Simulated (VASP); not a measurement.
Input of a VASP 6.6.1 run:

INCAR

```
  ALGO = Normal
  EDIFF = 1E-7
  EDIFFG = -0.08
  ENCUT = 500
  GGA = PE
  GGA_COMPAT = F
  IBRION = 2
  ISIF = 3
  ISMEAR = 0
  LASPH = T
  LCHARG = F
  LREAL = F
  LWAVE = F
  NELM = 120
  NELMIN = 4
  NSW = 36
  PREC = Accurate
  SIGMA = 0.15
```

Contents of KPOINTS:

```
k-points
0
Gamma
  4 4 2
```

Contents of POSCAR:

```
Ga2SnSe
1.0
    3.7744006500      0.0000000000      0.0000000000
   -1.8872003300      3.2687268500      0.0000000000
    0.0000000000      0.0000000000      9.2460801200
Ga Sn Se
2 1 1
Direct
    0.0000000000      0.0000000000      0.2769127900
    0.0000000000      0.0000000000      0.7230872100
    0.0000000000      0.0000000000      0.0000000000
    0.0000000000      0.0000000000      0.5000000000
```

Potentials or basis: VASP PAW PBE potentials, release 64 (Ga_d, Sn_d, Se).

Run with:

```console
$ cat potpaw_PBE.64/Ga_d/POTCAR potpaw_PBE.64/Sn_d/POTCAR potpaw_PBE.64/Se/POTCAR > POTCAR
$ mpirun -np 1 vasp_std > vasp.out
```

Q: What does it give for the band gap on the k mesh?

A: Zero (bands 23 and 24 overlap by 4.34 eV).

Q: What does it give for the relaxed volume?

A: 22.90 Å³/atom.

Forces on the atoms (eV/Å):
```
Ga   0.000  0.000 -0.035
Ga   0.000  0.000  0.035
Sn   0.000  0.000  0.000
Se   0.000  0.000  0.000
```

Caveat: the k points lie up to 0.60 Å⁻¹ apart in the final cell, too coarse for converged energies and pressures of a metal; the volume moved by over 15 % at a fixed basis, so the end points are rough; spin-orbit coupling is left out, which moves the levels of the heavy elements; the relaxation stopped at a loose force limit of 0.08 eV/Å, so its end isn't a converged minimum.

The PBE cell relaxation behind this (4 atoms in its input) took 7.3 min (wall time) on one MPI rank of Intel Xeon (Emerald Rapids). The host was shared with other jobs.
